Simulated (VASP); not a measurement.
# ZnSe (P4/nmm) in VASP: single point with PBEsol

Aim: the single point of ZnSe with PBEsol.

Program: VASP 6.6.1. These are calculated values, not measurements. Logs are shortened: lines on timing, memory, paths and dates and some standing lists are left out, and cuts for length are marked.

## 1. The cell of the first run

Symmetry: P4/nmm, No. 129, tetragonal system. Conventional cell: a = 4.026 Å, b = 4.026 Å, c = 5.525 Å, α = 90.00°, β = 90.00°, γ = 90.00°. Within 3.3 Å of Zn (site symmetry -4m2) lie 4 Se at 2.50 Å and 4 Zn at 2.85 Å. Within 3.3 Å of Se (site symmetry 4mm) lie 4 Zn at 2.50 Å.

## 2. Single point, PBEsol

INCAR

```
  ALGO = Normal
  EDIFF = 1E-6
  ENCUT = 500
  GGA = PS
  GGA_COMPAT = F
  ISIF = 2
  ISMEAR = 0
  LASPH = T
  LCHARG = T
  LELF = T
  LREAL = F
  LVHAR = T
  LWAVE = F
  NBANDS = 26
  NELM = 120
  PREC = Accurate
  SIGMA = 0.02
```

KPOINTS

```
k-points
0
Gamma
  4 4 4
```

POSCAR

```
ZnSe
1.0
    4.0260526746      0.0000000000      0.0000000000
    0.0000000000      4.0260526746      0.0000000000
    0.0000000000      0.0000000000      5.5250398712
Zn Se
2 2
Direct
    0.0000000000      0.0000000000      0.0000000000
    0.5000000000      0.5000000000      0.0000000000
    0.0000000000      0.5000000000      0.2683794727
    0.5000000000      0.0000000000      0.7316205273
```

Potentials or basis: VASP PAW PBE potentials, release 64 (Zn, Se).

Launch:

```console
> cat potpaw_PBE.64/Zn/POTCAR potpaw_PBE.64/Se/POTCAR > POTCAR
> mpirun -np 1 vasp_std > vasp.out
```

OUTCAR:

```text
EDIFF = 1E-6
   ENCUT = 500
   GGA = PS
   ISIF = 2
   ISMEAR = 0
   LASPH = T
   LREAL = F
   NELM = 120
   PREC = Accurate

 ion  position               nearest neighbor table
   1  0.000  0.000  0.000-   3 2.50   4 2.50   3 2.50   4 2.50   2 2.85   2 2.85   2 2.85   2 2.85

   2  0.500  0.500  0.000-   3 2.50   4 2.50   4 2.50   3 2.50   1 2.85   1 2.85   1 2.85   1 2.85

   3  0.000  0.500  0.268-   1 2.50   2 2.50   1 2.50   2 2.50
   4  0.500  0.000  0.732-   1 2.50   2 2.50   2 2.50   1 2.50

  LATTYP: Found a simple tetragonal cell.
 ALAT       =     4.0260526746
 C/A-ratio  =     1.3723218044

  Lattice vectors:

 A1 = (   4.0260526746,   0.0000000000,   0.0000000000)
 A2 = (   0.0000000000,   4.0260526746,   0.0000000000)
 A3 = (   0.0000000000,   0.0000000000,   5.5250398712)

Analysis of symmetry for initial positions (statically):
=====================================================================
 Subroutine PRICEL returns:
 Original cell was already a primitive cell.

 Routine SETGRP: Setting up the symmetry group for a
 simple tetragonal supercell.

 Subroutine GETGRP returns: Found 16 space group operations
 (whereof  8 operations were pure point group operations)
 out of a pool of 16 trial point group operations.

The static configuration has the point symmetry D_2d.
 The point group associated with its full space group is D_4h.

Analysis of symmetry for dynamics (positions and initial velocities):
=====================================================================
 Subroutine PRICEL returns:
 Original cell was already a primitive cell.

 Routine SETGRP: Setting up the symmetry group for a
 simple tetragonal supercell.

 Subroutine GETGRP returns: Found 16 space group operations
 (whereof  8 operations were pure point group operations)
 out of a pool of 16 trial point group operations.

The dynamic configuration has the point symmetry D_2d.
 The point group associated with its full space group is D_4h.

 Subroutine INISYM returns: Found 16 space group operations
 (whereof  8 operations are pure point group operations),
 and found     1 'primitive' translations

----------------------------------------------------------------------------------------

                                     Primitive cell

[... 83 lines left out ...]
   LSORBIT =      F    spin-orbit coupling
   LASPH  =      T    aspherical Exc in radial PAW
   ENCUT  =  500.0 eV  36.75 Ry    6.06 a.u.   7.34  7.34 10.07*2*pi/ulx,y,z
   NELM   =    120;   NELMIN=  2; NELMDL= -5     # of ELM steps
   EDIFF  = 0.1E-05   stopping-criterion for ELM
   LREAL  =      F    real-space projection
   EDIFFG = 0.1E-04   stopping-criterion for IOM
   NSW    =      0    number of steps for IOM
   IBRION =     -1    ionic relax: 0-MD 1-quasi-New 2-CG
   NFREE  =      0    steps in history (QN), initial steepest desc. (CG)
   ISIF   =      2    stress and relaxation
   ISYM   =      2    0-nonsym 1-usesym 2-fastsym
   POTIM  = 0.5000    time-step for ionic-motion
   TEBEG  =    0.0;   TEEND  =   0.0 temperature during run
   PSTRESS=    0.0 pullay stress
   NELECT =      36.0000    total number of electrons
   NUPDOWN=      -1.0000    fix difference up-down
   EMIN   =  10.00;   EMAX   =-10.00  energy-range for DOS
   EFERMI =   0.00;   METHOD = LEGACY
   ISMEAR =     0;   SIGMA  =   0.02  broadening in eV -4-tet -1-fermi 0-gaus
   EFERMI_NEDOS =   21; number of points for ismear=-14 and -15
   IALGO  =     38    algorithm
   IMIX   =      4    mixing-type and parameters
     AMIX     =   0.40;   BMIX     =  1.00
     AMIX_MAG =   1.60;   BMIX_MAG =  1.00
  volume/ion in A,a.u.               =      22.39       151.09
  Fermi-wavevector in a.u.,A,eV,Ry     =   1.208215  2.283195 19.861560  1.459783
  Thomas-Fermi vector in A             =   2.343829
   LORBIT       =      0    0 simple, 1 ext, 2 COOP (PROOUT), +10 PAW based schemes
   GGA     = PS    functional components
   LHFCALC =     F    Hartree Fock is set to
   AEXX    =    0.0000 exact exchange contribution
   IVDW    =     0    specifies the selected vdW correction
   LEPSILON=     F    determine dielectric tensor
   LRPA    =     F    only Hartree local field effects (RPA)
 non-spin polarized calculation
 Gauss-broadening in eV      SIGMA  =   0.02
  energy-cutoff  :      500.00
  volume of cell :       89.56
 maximum number of plane-waves:      2293
 NGX is ok and might be reduce to    30

 number of electron      36.0000003 magnetization

 Free energy of the ion-electron system (eV)
  ---------------------------------------------------
  ext. energy  EPLUGINS =         0.00000000
  ---------------------------------------------------
  free energy    TOTEN  =       -12.84102618 eV

  energy without entropy =      -12.84102618  energy(sigma->0) =      -12.84102618

 E-fermi :   1.7721     XC(G=0):  -9.5819

 val. band max:        1.6507485364   @ k =   0.0000   0.0000   0.0000
 cond. band min:       3.3600411549   @ k =   0.0000   0.0000   0.0000
 fundamental gap:      1.7092926185
 Fermi energy:         1.7720736712

 k-point     1 :       0.0000    0.0000    0.0000
  band No.  band energies     occupation
      1     -11.8164      2.00000
      2     -10.5928      2.00000
      3      -5.4611      2.00000
      4      -5.4122      2.00000
      5      -5.3129      2.00000
      6      -5.3129      2.00000
[... 511 lines left out ...]
     25       9.8585      0.00000
     26       9.8585      0.00000

------------------------ aborting loop because EDIFF is reached ----------------------------------------

  FORCE on cell =-STRESS in cart. coord.  units (eV):
  Direction    XX          YY          ZZ          XY          YZ          ZX
  --------------------------------------------------------------------------------------
  -------------------------------------------------------------------------------------
  Total        0.3191637      0.3191637      0.0939184      0.0000000      0.0000000      0.0000000
  in kB        5.7099170      5.7099170      1.6802222      0.0000000      0.0000000      0.0000000
  external PRESSURE =       4.3666854 kB  Pullay stress =       0.0000000 kB

 VOLUME and BASIS-vectors are now :
 -----------------------------------------------------------------------------
  energy-cutoff  :      500.00
  volume of cell :       89.56
      direct lattice vectors                 reciprocal lattice vectors
     4.026052675  0.000000000  0.000000000     0.248382245  0.000000000  0.000000000
     0.000000000  4.026052675  0.000000000     0.000000000  0.248382245  0.000000000
     0.000000000  0.000000000  5.525039871     0.000000000  0.000000000  0.180994169

 POSITION                                       TOTAL-FORCE (eV/Angst)
 -----------------------------------------------------------------------------------
      0.00000      0.00000      0.00000        -0.000000      0.000000      0.000000
      2.01303      2.01303      0.00000        -0.000000     -0.000000      0.000000
      0.00000      2.01303      1.48281         0.000000      0.000000      0.048912
      2.01303      0.00000      4.04223         0.000000      0.000000     -0.048912
 -----------------------------------------------------------------------------------
    total drift:                                0.000000      0.000000     -0.000000

  FREE ENERGIE OF THE ION-ELECTRON SYSTEM (eV)
  ---------------------------------------------------
  free  energy   TOTEN  =       -12.8410261844 eV

  energy  without entropy=      -12.8410261844  energy(sigma->0) =      -12.84102618
```

OSZICAR:

```text
N       E                     dE             d eps       ncg     rms          rms(c)
DAV:   1     0.227611477401E+03    0.22761E+03   -0.16680E+04   936   0.156E+03
DAV:   2     0.761591227421E+01   -0.22000E+03   -0.21108E+03   970   0.325E+02
DAV:   3    -0.131330646789E+02   -0.20749E+02   -0.20564E+02  1148   0.102E+02
DAV:   4    -0.135226648616E+02   -0.38960E+00   -0.38905E+00  1046   0.139E+01
DAV:   5    -0.135250383033E+02   -0.23734E-02   -0.23731E-02  1144   0.106E+00    0.743E+00
DAV:   6    -0.128697486450E+02    0.65529E+00   -0.17746E+00  1246   0.364E+01    0.604E+00
DAV:   7    -0.128482349885E+02    0.21514E-01   -0.55178E-01  1022   0.570E+00    0.269E+00
DAV:   8    -0.128415594822E+02    0.66755E-02   -0.12078E-02  1080   0.909E-01    0.593E-01
DAV:   9    -0.128409659951E+02    0.59349E-03   -0.19616E-03  1168   0.849E-01    0.891E-02
DAV:  10    -0.128410209861E+02   -0.54991E-04   -0.53237E-04  1064   0.272E-01    0.304E-02
DAV:  11    -0.128410290957E+02   -0.81096E-05   -0.75292E-05  1006   0.781E-02    0.133E-02
DAV:  12    -0.128410257283E+02    0.33673E-05   -0.13893E-05  1098   0.213E-02    0.534E-03
DAV:  13    -0.128410261844E+02   -0.45603E-06   -0.46775E-06   984   0.151E-02
   1 F= -.12841026E+02 E0= -.12841026E+02  d E =-.367704E-19
```

It took 25 s on 1 thread of AMD EPYC 7R43 (Zen 3), shared host; peak memory 0.16 GiB.

What came out:

| Property | Result |
| --- | --- |
| Free energy | -12.8410 eV |
| Pressure | 0.4 GPa |
| Largest force | 0.049 eV/Å |
| Band gap on the k mesh | 1.71 eV |

Forces in eV/Å, atoms in the order of the input:
```
Zn   0.000  0.000  0.000
Zn   0.000  0.000  0.000
Se   0.000  0.000  0.049
Se   0.000  0.000 -0.049
```

Levels at points of the mesh, in eV from the valence-band top:
```tsv
k point	band 14	band 15	band 16	band 17	band 18	band 19	band 20	band 21	band 22	band 23
(0.00, 0.00, 0.00)	-2.56	-2.56	-0.07	0.00	0.00	1.71	1.78	2.64	5.54	5.54
(0.50, 0.00, 0.00)	-4.69	-2.08	-2.08	-0.99	-0.99	3.58	3.58	5.57	5.57	6.62
(0.50, 0.50, 0.00)	-4.61	-2.46	-2.46	-2.18	-2.18	2.83	2.83	3.14	3.14	10.73
(0.00, 0.00, 0.50)	-2.22	-2.22	-1.56	-0.62	-0.62	2.02	3.30	4.14	4.72	6.50
(0.50, 0.00, 0.50)	-5.37	-0.93	-0.93	-0.75	-0.75	2.37	2.37	5.80	5.80	5.86
(0.50, 0.50, 0.50)	-4.32	-3.08	-3.08	-2.91	-2.91	4.82	4.82	5.19	5.19	8.17
```

Caveat: the PAW data sets were made with another functional, which shifts forces and pressure a little. A k mesh can miss the band edges.
